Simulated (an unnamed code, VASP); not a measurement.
CuNiAu in VASP and in the unnamed code

The input INCAR:

```
SYSTEM = CuNiAu
  PREC = Accurate
  ENCUT = 820
  EDIFF = 1E-6
  ISMEAR = 1
  SIGMA = 0.012
  LREAL = .False.
  LASPH = .True.
  NELM = 120
  ALGO = Normal
  ISIF = 2
  LWAVE = .False.
  LCHARG = .True.
  GGA = RE
  IVDW = 12
  LELF = .True.
  LVHAR = .True.
  NBANDS = 35
  GGA_COMPAT = .False.
```

KPOINTS

```
Automatic mesh
0
Gamma
  3 3 1
  0 0 0
```

File POSCAR:

```
CuNiAu
1.0
    2.7458229106      0.0000000000      0.0000000000
   -1.3729114553      2.3779523948      0.0000000000
    0.0000000000      0.0000000000      6.3409791168
Cu Ni Au
1 1 1
Direct
    0.0000000000      0.0000000000      0.3509230000
    0.6666666667      0.3333333333      0.6512210000
    0.3333333333      0.6666666667      0.9978560000
```

Input for the unnamed code:

```yaml
crystal:
  lattice:
    - [2.7458229106, 0.0, 0.0]
    - [-1.3729114553, 2.3779523948, 0.0]
    - [0.0, 0.0, 6.3409791168]
  atoms:
    - { symbol: Cu, position: [0.0, 0.0, 0.350923] }
    - { symbol: Ni, position: [0.6666666667, 0.3333333333, 0.651221] }
    - { symbol: Au, position: [0.3333333333, 0.6666666667, 0.997856] }
basis:
  ecutwfc: 420
kpoints:
  mp_grid: { grid: [3, 3, 1] }
hamiltonian:
  xc: revpbe
  dispersion: d3bj
scf:
  occupations: { method: methfessel_paxton, width: 0.012 }
  mixing: { algorithm: msr1, ndim: 6 }
  initial_density: { chi_scale: 0, normalization: atom }
  convergence: { dr2_threshold: "1e-7 eV" }
  max_iter: 91
output:
  forces: true
  stress: true
  eigenvalues: true
```

Alike in both runs: task single point; functional revPBE; dispersion D3(BJ); k mesh 3 × 3 × 1; occupations methfessel-paxton of order 1, width 0.012 eV; no spin polarisation.

|  | VASP | unnamed code |
| --- | --- | --- |
| version | VASP 6.6.1 | unnamed code |
| potentials or method | VASP PAW PBE potentials, release 64 (Cu_sv_GW, Ni_sv_GW, Au_sv_GW), cutoff 820 eV | scalar-relativistic, plane waves, PAW |
| valence electrons in the cell | 56 | 56 |

The unnamed code gave:

| Property | Result |
| --- | --- |
| pressure (GPa) | -6.7 |
| traceless stress, the component that is largest in VASP (GPa) | -2.76 |
| rms of the force components (eV/Å) | 0.077 |

Q: What did VASP give for the same quantities?

A: Pressure (GPa): -8.0; traceless stress, the component that is largest in VASP (GPa): -2.55; rms of the force components (eV/Å): 0.057.

VASP's potentials were made for PBE, not for revPBE. Atom by atom the forces differ by 0.023 eV/Å (rms over components). The unnamed code's warnings: dispersion switch in reach, stress scf threshold loose.

The k mesh is coarse, so the values compare programs but aren't converged. Spin-orbit coupling is off throughout.

Cost of the runs:

|  | VASP | unnamed code |
| --- | --- | --- |
| wall time | not given | 4.9 s |
| run on | 1 core | 1 thread |
| processor | Intel Xeon Platinum 8259CL (Skylake/Cascade Lake) | not recorded |
| launch command | `mpirun -np 1 vasp_std > vasp.out` | `dft run input.yaml --threads 1 --pin off --max-ram 1331MiB --backend cpu --events-out ev --progress --plain --runs-dir out` |

Each time is that of a single run on a host shared with other jobs, which can slow it. A time includes anything else that the run computed. The unnamed code was a development build. These times show the scale of the cost.
